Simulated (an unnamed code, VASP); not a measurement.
# MgO in VASP and in the unnamed code

The input POSCAR:

```
MgO
1.0
    3.2886533791      0.0000000000      0.0000000000
   -1.6443266895      2.8480573705      0.0000000000
    0.0000000000      0.0000000000      7.5500803564
Mg O
3 3
Direct
    0.0000000000      0.0000000000      0.0000000000
    0.3333333333      0.6666666667      0.3333333333
    0.6666666667      0.3333333333      0.6666666667
    0.0000000000      0.0000000000      0.2500000000
    0.3333333333      0.6666666667      0.5833333333
    0.6666666667      0.3333333333      0.9166666667
```

Contents of INCAR.step1:

```
PREC = Accurate
ENCUT = 600
ISMEAR = 0
SIGMA = 0.02
LREAL = False
LASPH = True
NELM = 60
GGA = PE
ALGO = Normal
EDIFF = 1E-4
LWAVE = True
LCHARG = False
```

File INCAR.step2:

```
PREC = Accurate
ENCUT = 600
EDIFF = 1E-6
ISMEAR = 0
SIGMA = 0.02
LREAL = False
LASPH = True
NELM = 60
ALGO = Normal
ISIF = 3
LWAVE = False
LCHARG = False
METAGGA = R2SCAN
LMIXTAU = True
IBRION = 2
NSW = 65
EDIFFG = -0.01
ISTART = 1
```

The input KPOINTS:

```
regular mesh
0
Gamma
  9 9 3
```

Input for the unnamed code:

```yaml
crystal:
  lattice:
    - [3.2886533791, 0.0, 0.0]
    - [-1.6443266895, 2.8480573705, 0.0]
    - [0.0, 0.0, 7.5500803564]
  atoms:
    - { symbol: Mg, position: [0.0, 0.0, 0.0] }
    - { symbol: O, position: [0.0, 0.0, 0.25] }
    - { symbol: Mg, position: [0.3333333333, 0.6666666667, 0.3333333333] }
    - { symbol: O, position: [0.3333333333, 0.6666666667, 0.5833333333] }
    - { symbol: Mg, position: [0.6666666667, 0.3333333333, 0.6666666667] }
    - { symbol: O, position: [0.6666666667, 0.3333333333, 0.9166666667] }
basis:
  ecutwfc: 500
kpoints:
  mp_grid: { grid: [9, 9, 3] }
hamiltonian:
  xc: r2scan
scf:
  occupations: { method: gaussian, width: 0.02 }
output:
  forces: true
  stress: true
  eigenvalues: true
  populations: true
relax:
  adjacent_minimum: "off"
  f_tol: 0.01
  max_steps: 45
  cell: { stress_tol: 0.05 }
```

Alike in both runs: task relaxation of cell and atoms; functional r2SCAN; k mesh 9 × 9 × 3; occupations gaussian, width 0.02 eV; no spin polarisation.

|  | VASP | unnamed code |
| --- | --- | --- |
| version | VASP 6.6.1 | unnamed code |
| potentials or method | VASP PAW PBE potentials, release 64 (Mg, O) | scalar-relativistic, plane waves, PAW |
| plane-wave cutoff (eV) | 600 | 500 |
| valence electrons in the cell | 24 | 48 |

VASP gave:

* gap on the k mesh at the Fermi level, each at its own relaxed structure (eV): 4.35
* relaxed volume (Å³/atom): 11.82

Problem. Estimate the unnamed code's values.

Solution. gap on the k mesh at the Fermi level, each at its own relaxed structure (eV): 4.33; relaxed volume (Å³/atom): 11.89.

VASP's potentials were made for PBE, not for r2SCAN. VASP's potentials hold 24 valence electrons a cell and the unnamed code's 48, so a difference there can come from the potentials and not from the codes.

Cost of the runs:

- unnamed code: 87 s of wall time on 1 thread of an Arm Neoverse V1, started by `dft run input.yaml --threads 1 --pin off --max-ram 2560MiB --backend cpu --events-out ev --progress --plain --runs-dir out`.

Each run was timed once on a shared host, so it is rough. The unnamed code's time covers its whole relaxation, of 6 steps. The unnamed code was a development build.
